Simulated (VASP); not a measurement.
Write the native input for VASP 6.6.1 that does the following.

| Quantity | Value |
| --- | --- |
| Task | single point |
| Functional | PBE |
| Potentials or basis | VASP PAW PBE potentials, release 64 (Eu, I) |
| Cutoff | 520 eV |
| k mesh | 8 × 8 × 8 |
| Occupations | gaussian, width 0.05 eV |
| Spin | collinear spin, ferromagnetic start |
| Starting moments | [0.5, 0.0, 0.0, 0.0] μB |
| Dipole correction | no |
| Further INCAR settings | ALGO = Normal; EDIFF = 1e-06; NBANDS = 31 |

The structure of EuI3 lies in POSCAR:

```
EuI3
1.0
    0.0000000000      4.1678018751      4.1678018751
    4.1678018751      0.0000000000      4.1678018751
    4.1678018751      4.1678018751      0.0000000000
Eu I
1 3
Direct
    0.0000000000      0.0000000000      0.0000000000
    0.5000000000      0.5000000000      0.5000000000
    0.2500000000      0.2500000000      0.2500000000
    0.7500000000      0.7500000000      0.7500000000
```

One way to write it, as run:

INCAR

```
PREC = Accurate
ENCUT = 520
EDIFF = 1E-6
ISMEAR = 0
SIGMA = 0.05
LREAL = False
LASPH = True
NELM = 150
ALGO = Normal
ISIF = 2
LWAVE = False
LCHARG = True
ISPIN = 2
MAGMOM = 0.5 0 0 0
LORBIT = 11
LMAXMIX = 6
GGA = PE
LELF = True
LVHAR = True
NBANDS = 31
```

KPOINTS

```
regular mesh
0
Gamma
  8 8 8
```

Potentials or basis: VASP PAW PBE potentials, release 64 (Eu, I).

Run with:

```console
$ cat potpaw_PBE.64/Eu/POTCAR potpaw_PBE.64/I/POTCAR > POTCAR
$ mpirun -np 1 vasp_std > vasp.out
```

It gave:

```yaml
Pressure: -0.1 GPa
Band_gap_on_the_k_mesh: zero (filled and empty bands overlap)
Net_moment: 6.01 μB per cell
Site_moments: Eu +6.53; I -0.30, -0.14 (each value once) μB
Valence_electrons_inside_the_program's_atomic_spheres: Eu 14.58; I 4.27, 4.29 (each value once)
```

Caveat: spin-orbit coupling is left out, which moves the levels of the heavy elements; semilocal functionals describe open f shells poorly, which spoils levels, moments and volumes.

Run time: 18 min on 1 thread of Intel Xeon 8259CL, with other jobs on the host, peak memory 0.55 GiB.
